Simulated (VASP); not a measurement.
Input of a VASP 6.6.1 run:

File INCAR:

```
SYSTEM = InSb
PREC     = Accurate       ! precision mode
ENCUT    = 500            ! plane-wave cutoff, eV
EDIFF    = 1E-6           ! SCF threshold, eV
ISMEAR   = -1             ! smearing method
SIGMA    = 0.05           ! smearing width, eV
LREAL    = .False.        ! projectors in reciprocal space
LASPH    = .True.         ! aspherical terms in the spheres
NELM     = 120            ! most SCF steps
ALGO     = Normal         ! electronic algorithm
ISIF     = 2              ! what is computed and relaxed
LWAVE    = .False.        ! write WAVECAR
LCHARG   = .False.        ! write CHGCAR
GGA      = PS             ! functional
NBANDS   = 16             ! bands
GGA_COMPAT= .False.
```

The input KPOINTS:

```
Automatic mesh
0
Gamma
  11 11 11
  0 0 0
```

POSCAR

```
InSb
1.0
    0.0000000000      2.6699304920      2.6699304920
    2.6699304920      0.0000000000      2.6699304920
    2.6699304920      2.6699304920      0.0000000000
In Sb
1 1
Direct
    0.0000000000      0.0000000000      0.0000000000
    0.2500000000      0.2500000000      0.2500000000
```

Potentials or basis: VASP PAW PBE potentials, release 64 (In_d, Sb).

Run with:

```console
$ cat potpaw_PBE.64/In_d/POTCAR potpaw_PBE.64/Sb/POTCAR > POTCAR
$ mpirun -np 1 vasp_std > vasp.out
```

What does it give for the band gap on the k mesh?

Zero (bands 9 and 10 overlap by 0.42 eV).

What does it give for the pressure?

104.3 GPa.

Caveat: the cell stands under pressure; semilocal functionals underestimate gaps, and a narrow one can read as zero; the PAW data sets were made with another functional, which shifts forces and pressure a little; spin-orbit coupling is left out, which moves the levels of the heavy elements.

The PBEsol single point behind this (2 atoms in its input) took 40 s of wall time on one MPI rank of Intel Xeon 8481C. The host was shared with other jobs.
